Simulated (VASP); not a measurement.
# NbP (Pm-3m) in VASP: further runs

Aim: see how the results for NbP move with the level of theory and the settings. Levels: r2SCAN+rVV10, PBEsol. Tasks: single point, relaxation of cell and atoms.

All numbers are computed with VASP 6.6.1; they aren't measurements. Logs are shortened: lines on timing, memory, paths and dates and some standing lists are left out, and cuts for length are marked.

**1. The cell of the first run**

It takes space group Pm-3m (No. 221, cubic). The conventional cell has a = 3.101 Å, b = 3.101 Å, c = 3.101 Å, α = 90.00°, β = 90.00°, γ = 90.00°. Within 3.5 Å of Nb (site symmetry m-3m) lie 8 P at 2.69 Å and 6 Nb at 3.10 Å. Within 3.5 Å of P (site symmetry m-3m) lie 8 Nb at 2.69 Å and 6 P at 3.10 Å.

**2. Single point, r2SCAN+rVV10**

Input file POSCAR:

```
NbP
1.0
    3.1014924732      0.0000000000      0.0000000000
    0.0000000000      3.1014924732      0.0000000000
    0.0000000000      0.0000000000      3.1014924732
Nb P
1 1
Direct
    0.0000000000      0.0000000000      0.0000000000
    0.5000000000      0.5000000000      0.5000000000
```

Input file INCAR.step1:

```
SYSTEM = NbP
ALGO = Normal ; EDIFF = 1E-5
ENCUT = 550 ; GGA = PE
GGA_COMPAT = .False. ; ISMEAR = -1
LASPH = .True. ; LCHARG = .False.
LREAL = .False. ; LWAVE = .True.
NBANDS = 16 ; NELM = 120
PREC = Accurate ; SIGMA = 0.03
```

Input file INCAR.step2:

```
SYSTEM = NbP
ALGO = Normal ; BPARAM = 11.95
CPARAM = 0.0093 ; EDIFF = 1E-6
ENCUT = 550 ; GGA_COMPAT = .False.
ISIF = 2 ; ISMEAR = -1
ISTART = 1 ; IVDW_NL = 2
LASPH = .True. ; LCHARG = .False.
LMIXTAU = .True. ; LREAL = .False.
LUSE_VDW = .True. ; LWAVE = .False.
METAGGA = R2SCAN ; NBANDS = 16
NELM = 120 ; PREC = Accurate
SIGMA = 0.03
```

Input file KPOINTS:

```
k-points
0
Gamma
  8 8 8
  0 0 0
```

Potentials or basis: VASP PAW PBE potentials, release 64 (Nb_sv, P).

On the command line:

```console
$ cat potpaw_PBE.64/Nb_sv/POTCAR potpaw_PBE.64/P/POTCAR > POTCAR
$ cp INCAR.step1 INCAR
$ mpirun -np 1 vasp_std > vasp.out
$ cp INCAR.step2 INCAR
$ mpirun -np 1 vasp_std > vasp.out
```

OUTCAR:

```text
SYSTEM = NbP
   BPARAM = 11.95
   EDIFF = 1E-6
   ENCUT = 550
   ISIF = 2
   ISMEAR = -1
   ISTART = 1
   IVDW_NL = 2
   LASPH = .True.
   LREAL = .False.
   METAGGA = R2SCAN
   NELM = 120
   PREC = Accurate

 ion  position               nearest neighbor table
   1  0.000  0.000  0.000-   2 2.69   2 2.69   2 2.69   2 2.69   2 2.69   2 2.69   2 2.69   2 2.69

   2  0.500  0.500  0.500-   1 2.69   1 2.69   1 2.69   1 2.69   1 2.69   1 2.69   1 2.69   1 2.69

  LATTYP: Found a simple cubic cell.
 ALAT       =     3.1014924732

  Lattice vectors:

 A1 = (   3.1014924732,   0.0000000000,   0.0000000000)
 A2 = (   0.0000000000,   3.1014924732,   0.0000000000)
 A3 = (   0.0000000000,   0.0000000000,   3.1014924732)

Analysis of symmetry for initial positions (statically):
=====================================================================
 Subroutine PRICEL returns:
 Original cell was already a primitive cell.

 Routine SETGRP: Setting up the symmetry group for a
 simple cubic supercell.

 Subroutine GETGRP returns: Found 48 space group operations
 (whereof 48 operations were pure point group operations)
 out of a pool of 48 trial point group operations.

The static configuration has the point symmetry O_h .

Analysis of symmetry for dynamics (positions and initial velocities):
=====================================================================
 Subroutine PRICEL returns:
 Original cell was already a primitive cell.

 Routine SETGRP: Setting up the symmetry group for a
 simple cubic supercell.

 Subroutine GETGRP returns: Found 48 space group operations
 (whereof 48 operations were pure point group operations)
 out of a pool of 48 trial point group operations.

The dynamic configuration has the point symmetry O_h .

 Subroutine INISYM returns: Found 48 space group operations
 (whereof 48 operations are pure point group operations),
 and found     1 'primitive' translations

----------------------------------------------------------------------------------------

                                     Primitive cell

  volume of cell :      29.8340

  direct lattice vectors                    reciprocal lattice vectors
     3.101492473  0.000000000  0.000000000     0.322425416  0.000000000  0.000000000
     0.000000000  3.101492473  0.000000000     0.000000000  0.322425416  0.000000000
     0.000000000  0.000000000  3.101492473     0.000000000  0.000000000  0.322425416

  length of vectors
     3.101492473  3.101492473  3.101492473     0.322425416  0.322425416  0.322425416

  position of ions in fractional coordinates (direct lattice)
     0.000000000  0.000000000  0.000000000
     0.500000000  0.500000000  0.500000000

  ion indices of the primitive-cell ions
   primitive index   ion index
                 1           1
                 2           2

----------------------------------------------------------------------------------------

 KPOINTS: k-points

Automatic generation of k-mesh.
 Grid dimensions read from file:
 generate k-points for:    8    8    8

 Generating k-lattice:

  Cartesian coordinates                     Fractional coordinates (reciprocal lattice)
     0.040303177  0.000000000  0.000000000     0.125000000  0.000000000  0.000000000
     0.000000000  0.040303177  0.000000000     0.000000000  0.125000000  0.000000000
     0.000000000  0.000000000  0.040303177     0.000000000  0.000000000  0.125000000

  Length of vectors
     0.040303177  0.040303177  0.040303177

  Shift w.r.t. Gamma in fractional coordinates (k-lattice)
     0.000000000  0.000000000  0.000000000

 Subroutine IBZKPT returns following result:
 ===========================================

 Found     35 irreducible k-points:

 Following reciprocal coordinates:
            Coordinates               Weight
  0.000000  0.000000  0.000000      1.000000
  0.125000  0.000000  0.000000      6.000000
  0.250000  0.000000  0.000000      6.000000
  0.375000  0.000000  0.000000      6.000000
  0.500000  0.000000  0.000000      3.000000
  0.125000  0.125000  0.000000     12.000000
[... 16 lines left out ...]
  0.375000  0.375000  0.125000     24.000000
  0.500000  0.375000  0.125000     24.000000
 [... further k-points ...]
   k-points           NKPTS =     35   k-points in BZ     NKDIM =     35   number of bands    NBANDS=     16
   number of dos      NEDOS =    301   number of ions     NIONS =      2
   total plane-waves  NPLWV =  13824
   dimension x,y,z NGX =    24 NGY =   24 NGZ =   24
   dimension x,y,z NGXF=    48 NGYF=   48 NGZF=   48
   ions per type =               1   1
   NGX,Y,Z   is equivalent  to a cutoff of  12.86, 12.86, 12.86 a.u.
   NGXF,Y,Z  is equivalent  to a cutoff of  25.73, 25.73, 25.73 a.u.
 SYSTEM =  NbP
   PREC   = accura    normal or accurate (medium, high low for compatibility)
   ISTART =      1    job   : 0-new  1-cont  2-samecut
   ICHARG =      0    charge: 1-file 2-atom 10-const
   ISPIN  =      1    spin polarized calculation?
   LNONCOLLINEAR =      F non collinear calculations
   LSORBIT =      F    spin-orbit coupling
   LASPH  =      T    aspherical Exc in radial PAW
   ENCUT  =  550.0 eV  40.42 Ry    6.36 a.u.   5.93  5.93  5.93*2*pi/ulx,y,z
   NELM   =    120;   NELMIN=  2; NELMDL=  0     # of ELM steps
   EDIFF  = 0.1E-05   stopping-criterion for ELM
   LREAL  =      F    real-space projection
   EDIFFG = 0.1E-04   stopping-criterion for IOM
   NSW    =      0    number of steps for IOM
   IBRION =     -1    ionic relax: 0-MD 1-quasi-New 2-CG
   NFREE  =      0    steps in history (QN), initial steepest desc. (CG)
   ISIF   =      2    stress and relaxation
   ISYM   =      2    0-nonsym 1-usesym 2-fastsym
   POTIM  = 0.5000    time-step for ionic-motion
   TEBEG  =    0.0;   TEEND  =   0.0 temperature during run
   PSTRESS=    0.0 pullay stress
   NELECT =      18.0000    total number of electrons
   NUPDOWN=      -1.0000    fix difference up-down
   EMIN   =  10.00;   EMAX   =-10.00  energy-range for DOS
   EFERMI =   0.00;   METHOD = LEGACY
   ISMEAR =    -1;   SIGMA  =   0.03  broadening in eV -4-tet -1-fermi 0-gaus
   EFERMI_NEDOS =   21; number of points for ismear=-14 and -15
   IALGO  =     38    algorithm
   IMIX   =      4    mixing-type and parameters
     AMIX     =   0.40;   BMIX     =  1.00
     AMIX_MAG =   1.60;   BMIX_MAG =  1.00
  volume/ion in A,a.u.               =      14.92       100.67
  Fermi-wavevector in a.u.,A,eV,Ry     =   1.383338  2.614130 26.036431  1.913624
  Thomas-Fermi vector in A             =   2.507945
   LORBIT       =      0    0 simple, 1 ext, 2 COOP (PROOUT), +10 PAW based schemes
   METAGGA = R2SCAN    functional components
   LHFCALC =     F    Hartree Fock is set to
   AEXX    =    0.0000 exact exchange contribution
   IVDW_NL    =     2    kernel type
   BPARAM     =11.9500
   IVDW    =     0    specifies the selected vdW correction
   LEPSILON=     F    determine dielectric tensor
   LRPA    =     F    only Hartree local field effects (RPA)
 non-spin polarized calculation
  energy-cutoff  :      550.00
  volume of cell :       29.83
 maximum number of plane-waves:       912
 NGX is ok and might be reduce to    24

 number of electron      18.0000001 magnetization

 Free energy of the ion-electron system (eV)
  ---------------------------------------------------
  ext. energy  EPLUGINS =         0.00000000
  ---------------------------------------------------
  free energy    TOTEN  =       -34.96946001 eV

  energy without entropy =      -34.96854392  energy(sigma->0) =      -34.96900197

 E-fermi :  12.0822     XC(G=0): -13.4159

 val. band max:       11.9111831051   @ k =   0.5000   0.2500   0.2500
 cond. band min:      12.0870694019   @ k =   0.5000   0.5000   0.0000
 fundamental gap:      0.1758862968
 Fermi energy:        12.0822102029

 k-point     1 :       0.0000    0.0000    0.0000
  band No.  band energies     occupation
      1     -44.8949      2.00000
      2     -20.0371      2.00000
      3     -20.0371      2.00000
      4     -20.0371      2.00000
      5      -2.1206      2.00000
      6       8.6943      2.00000
[... 8 lines left out ...]
     15      22.3790      0.00000
     16      22.3790      0.00000

 k-point     2 :       0.1250    0.0000    0.0000
  band No.  band energies     occupation
      1     -44.8878      2.00000
      2     -20.1218      2.00000
      3     -20.0294      2.00000
      4     -20.0294      2.00000
      5      -1.8524      2.00000
      6       8.3065      2.00000
[... 8 lines left out ...]
     15      21.3737      0.00000
     16      23.1036      0.00000

 k-point     3 :       0.2500    0.0000    0.0000
  band No.  band energies     occupation
      1     -44.8706      2.00000
      2     -20.3217      2.00000
      3     -20.0108      2.00000
      4     -20.0108      2.00000
      5      -1.1060      2.00000
      6       6.8632      2.00000
[... 8 lines left out ...]
     15      20.9251      0.00000
     16      25.1481      0.00000

 k-point     4 :       0.3750    0.0000    0.0000
  band No.  band energies     occupation
      1     -44.8533      2.00000
      2     -20.5154      2.00000
      3     -19.9921      2.00000
      4     -19.9921      2.00000
      5      -0.0819      2.00000
      6       5.0948      2.00000
[... 8 lines left out ...]
     15      20.8139      0.00000
     16      22.7664      0.00000

 k-point     5 :       0.5000    0.0000    0.0000
  band No.  band energies     occupation
      1     -44.8462      2.00000
      2     -20.5940      2.00000
      3     -19.9844      2.00000
      4     -19.9844      2.00000
      5       0.5585      2.00000
      6       4.1697      2.00000
[... 8 lines left out ...]
     15      20.3080      0.00000
     16      21.4119      0.00000

 k-point     6 :       0.1250    0.1250    0.0000
  band No.  band energies     occupation
      1     -44.8808      2.00000
      2     -20.1201      2.00000
      3     -20.1059      2.00000
      4     -20.0218      2.00000
      5      -1.6003      2.00000
      6       8.3964      2.00000
[... 8 lines left out ...]
     15      21.8895      0.00000
     16      22.7888      0.00000

 k-point     7 :       0.2500    0.1250    0.0000
  band No.  band energies     occupation
      1     -44.8637      2.00000
      2     -20.3109      2.00000
      3     -20.0913      2.00000
      4     -20.0034      2.00000
      5      -0.9046      2.00000
      6       7.0023      2.00000
[... 8 lines left out ...]
     15      22.0443      0.00000
     16      24.1703      0.00000

 k-point     8 :       0.3750    0.1250    0.0000
  band No.  band energies     occupation
      1     -44.8465      2.00000
      2     -20.5021      2.00000
      3     -20.0703      2.00000
      4     -19.9850      2.00000
      5       0.0266      2.00000
      6       5.3193      2.00000
[... 8 lines left out ...]
     15      21.5200      0.00000
     16      22.2537      0.00000

 k-point     9 :       0.5000    0.1250    0.0000
  band No.  band energies     occupation
      1     -44.8394      2.00000
      2     -20.5797      2.00000
      3     -20.0616      2.00000
      4     -19.9773      2.00000
      5       0.5798      2.00000
      6       4.4884      2.00000
[... 8 lines left out ...]
     15      20.2320      0.00000
     16      21.7508      0.00000
[... 172 lines left out ...]
 k-point    19 :       0.5000    0.1250    0.1250
  band No.  band energies     occupation
      1     -44.8326      2.00000
      2     -20.5658      2.00000
      3     -20.0584      2.00000
      4     -20.0492      2.00000
      5       0.6293      2.00000
      6       4.7759      2.00000
[... 8 lines left out ...]
     15      20.7939      0.00000
     16      21.5589      0.00000

 k-point    20 :       0.2500    0.2500    0.1250
  band No.  band energies     occupation
      1     -44.8400      2.00000
      2     -20.2864      2.00000
      3     -20.2600      2.00000
      4     -20.0629      2.00000
      5      -0.2016      2.00000
      6       7.2310      2.00000
[... 8 lines left out ...]
     15      22.3857      0.00000
     16      24.0931      0.00000

 k-point    21 :       0.3750    0.2500    0.1250
  band No.  band energies     occupation
      1     -44.8232      2.00000
      2     -20.4575      2.00000
      3     -20.2460      2.00000
      4     -20.0430      2.00000
      5       0.4245      2.00000
      6       6.0864      2.00000
[... 8 lines left out ...]
     15      22.1366      0.00000
     16      22.8095      0.00000

 k-point    22 :       0.5000    0.2500    0.1250
  band No.  band energies     occupation
      1     -44.8162      2.00000
      2     -20.5319      2.00000
      3     -20.2352      2.00000
      4     -20.0348      2.00000
      5       0.7465      2.00000
      6       5.5279      2.00000
[... 8 lines left out ...]
     15      21.1546      0.00000
     16      23.1272      0.00000

 k-point    23 :       0.3750    0.3750    0.1250
  band No.  band energies     occupation
      1     -44.8067      2.00000
      2     -20.4314      2.00000
      3     -20.4187      2.00000
      4     -20.0240      2.00000
      5       0.7260      2.00000
      6       6.4874      2.00000
[... 8 lines left out ...]
     15      22.6054      0.00000
     16      24.5350      0.00000

 k-point    24 :       0.5000    0.3750    0.1250
  band No.  band energies     occupation
      1     -44.7998      2.00000
      2     -20.4977      2.00000
      3     -20.4117      2.00000
      4     -20.0160      2.00000
      5       0.8580      2.00000
      6       6.4409      2.00000
[... 8 lines left out ...]
     15      22.5732      0.00000
     16      24.0823      0.00000

 [... further k-points ...]
[... 5 lines left out ...]
  --------------------------------------------------------------------------------------
  -------------------------------------------------------------------------------------
  Total       -0.0154442     -0.0154442     -0.0154442     -0.0000000      0.0000000     -0.0000000
  in kB       -0.8294012     -0.8294012     -0.8294012     -0.0000000      0.0000000     -0.0000000
  external PRESSURE =      -0.8294012 kB  Pullay stress =       0.0000000 kB

 VOLUME and BASIS-vectors are now :
 -----------------------------------------------------------------------------
  energy-cutoff  :      550.00
  volume of cell :       29.83
      direct lattice vectors                 reciprocal lattice vectors
     3.101492473  0.000000000  0.000000000     0.322425416  0.000000000  0.000000000
     0.000000000  3.101492473  0.000000000     0.000000000  0.322425416  0.000000000
     0.000000000  0.000000000  3.101492473     0.000000000  0.000000000  0.322425416

 POSITION                                       TOTAL-FORCE (eV/Angst)
 -----------------------------------------------------------------------------------
      0.00000      0.00000      0.00000         0.000000      0.000000      0.000000
      1.55075      1.55075      1.55075         0.000000      0.000000      0.000000
 -----------------------------------------------------------------------------------
    total drift:                               -0.000000      0.000000      0.000000

  FREE ENERGIE OF THE ION-ELECTRON SYSTEM (eV)
  ---------------------------------------------------
  free  energy   TOTEN  =       -34.9694600134 eV

  energy  without entropy=      -34.9685439174  energy(sigma->0) =      -34.96900197
```

It took 64 s on 1 thread of Intel Xeon (Emerald Rapids), shared host; peak memory 0.22 GiB.

Results:

| Quantity | Value |
| --- | --- |
| Free energy | -34.9695 eV |
| Pressure | -0.1 GPa |
| Band gap on the k mesh | zero (bands 9 and 10 overlap by 4.18 eV) |

Levels at points of the mesh, in eV from the Fermi level:
| k point | band 7 | band 8 | band 9 | band 10 | band 11 | band 12 |
| --- | --- | --- | --- | --- | --- | --- |
| (0.00, 0.00, 0.00) | -3.39 | 0.17 | 0.17 | 0.17 | 2.16 | 2.16 |
| (0.50, 0.00, 0.00) | -2.41 | -2.41 | -2.13 | 2.72 | 3.83 | 5.29 |
| (0.50, 0.50, 0.00) | -4.74 | -2.76 | 0.00 | 0.00 | 1.84 | 2.93 |
| (0.50, 0.50, 0.50) | -6.79 | -6.79 | 3.88 | 3.88 | 3.88 | 4.27 |

Caveat: the PAW data sets were made with another functional, which shifts forces and pressure a little.

**3. Single point, r2SCAN+rVV10**

POSCAR is that of step 2.

Input file INCAR.step1:

```
SYSTEM = NbP
PREC     = Accurate       ! precision mode
ENCUT    = 550            ! plane-wave cutoff, eV
ISMEAR   = -1             ! smearing method
SIGMA    = 0.03           ! smearing width, eV
LREAL    = .FALSE.        ! projectors in reciprocal space
LASPH    = .TRUE.         ! aspherical terms in the spheres
NELM     = 120            ! most SCF steps
NBANDS   = 16             ! bands
GGA      = PE             ! functional
ALGO     = Normal         ! electronic algorithm
EDIFF    = 1E-5           ! SCF threshold, eV
LWAVE    = .TRUE.         ! write WAVECAR
LCHARG   = .FALSE.        ! write CHGCAR
GGA_COMPAT= .FALSE.
```

Input file INCAR.step2:

```
SYSTEM = NbP
PREC     = Accurate       ! precision mode
ENCUT    = 550            ! plane-wave cutoff, eV
EDIFF    = 1E-6           ! SCF threshold, eV
ISMEAR   = -1             ! smearing method
SIGMA    = 0.03           ! smearing width, eV
LREAL    = .FALSE.        ! projectors in reciprocal space
LASPH    = .TRUE.         ! aspherical terms in the spheres
NELM     = 120            ! most SCF steps
ALGO     = Normal         ! electronic algorithm
ISIF     = 2              ! what is computed and relaxed
LWAVE    = .FALSE.        ! write WAVECAR
LCHARG   = .TRUE.         ! write CHGCAR
METAGGA  = R2SCAN         ! meta-GGA
LMIXTAU  = .TRUE.       
LUSE_VDW = .TRUE.       
IVDW_NL  = 2            
BPARAM   = 11.95        
CPARAM   = 0.0093       
LELF     = .TRUE.         ! ELF
LVHAR    = .TRUE.       
NBANDS   = 16             ! bands
ISTART   = 1            
GGA_COMPAT= .FALSE.
```

Input file KPOINTS:

```
Automatic mesh
0
G
  10 10 10
  0 0 0
```

Potentials or basis: VASP PAW PBE potentials, release 64 (Nb_sv, P).

On the command line:

```console
$ cat potpaw_PBE.64/Nb_sv/POTCAR potpaw_PBE.64/P/POTCAR > POTCAR
$ cp INCAR.step1 INCAR
$ mpirun -np 1 vasp_std > vasp.out
$ cp INCAR.step2 INCAR
$ mpirun -np 1 vasp_std > vasp.out
```

It took 2.3 min on 1 thread of Intel Xeon 8481C, shared host; peak memory 0.23 GiB.

The run converged. Its results:

- Free energy: -34.9207 eV
- Pressure: 0.1 GPa
- Band gap on the k mesh: zero (bands 9 and 10 overlap by 4.34 eV)

Levels at points of the mesh, in eV from the Fermi level:
```
           k point  band 5  band 6  band 7  band 8  band 9  band 10  band 11  band 12  band 13  band 14
(0.00, 0.00, 0.00)  -14.36   -3.55   -3.55    0.01    0.01     0.01     1.98     1.98     1.98     7.34
(0.50, 0.00, 0.00)  -11.68   -8.07   -2.57   -2.57   -2.29     2.54     3.67     5.13     6.80     6.80
(0.50, 0.50, 0.00)  -11.57   -4.89   -4.89   -2.92   -0.17    -0.17     1.69     2.76     3.96     6.73
(0.50, 0.50, 0.50)   -8.61   -6.95   -6.95   -6.95    3.72     3.72     3.72     4.11     4.11     7.21
```

Caveat: the PAW data sets were made with another functional, which shifts forces and pressure a little.

[end of part 1 of 2]

The gap in the log of VASP goes by the Fermi energy; the results here count the filled bands.